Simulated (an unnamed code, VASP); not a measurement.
# One calculation of MgZnTe2, two programs

```
Mg Zn Te
1.0
     2.21888    1.28107    7.30485
    -2.21888    1.28107    7.30485
     0.00000   -2.56214    7.30485
Mg Zn Te
1 1 2
Cartesian
  2.2189 1.2811 7.2944
  0.0000 0.0000 10.9558
  0.0000 0.0000 8.3047
  0.0000 0.0000 19.1004
```

Alike in both runs: task single point; functional PBE; k mesh 4 × 4 × 4; occupations fermi-dirac, width 0.001 eV; no spin polarisation.

|  | VASP | unnamed code |
| --- | --- | --- |
| version | VASP 6.6.1 | unnamed code |
| potentials or method | VASP PAW PBE potentials, release 64 (Mg, Zn, Te) | plane waves |
| plane-wave cutoff (eV) | 600 | 420 |
| valence electrons in the cell | 26 | 54 |

```csv
,VASP,unnamed code,unnamed code less VASP
gap on the k mesh at the Fermi level (eV),1.34,1.34,+0.005
pressure (GPa),1.2,1.2,-0.03
"traceless stress, the component that is largest in VASP (GPa)",-0.21,-0.21,+0.003
rms of the force components (eV/Å),0.024,0.020,-0.0040
```

Atom by atom the forces differ by 0.004 eV/Å (rms over components). VASP's potentials hold 26 valence electrons a cell and the unnamed code's 54, so a difference there can come from the potentials and not from the codes.

Spin-orbit coupling is off throughout.

Run times:

|  | VASP | unnamed code |
| --- | --- | --- |
| wall time | not given | 2.7 s |
| run on | 1 core | 4 threads |
| processor | Intel Xeon 8259CL | Arm Neoverse N1 |
| launch command | `mpirun -np 1 vasp_std > vasp.out` | `dft run input.yaml --threads 4 --pin off --max-ram 3686MiB --backend cpu --events-out ev --progress --plain --runs-dir out` |

Each time is that of a single run on a shared host, so it is rough. A run may also have computed things that aren't shown. The unnamed code was a development build. These times show the scale of the cost.
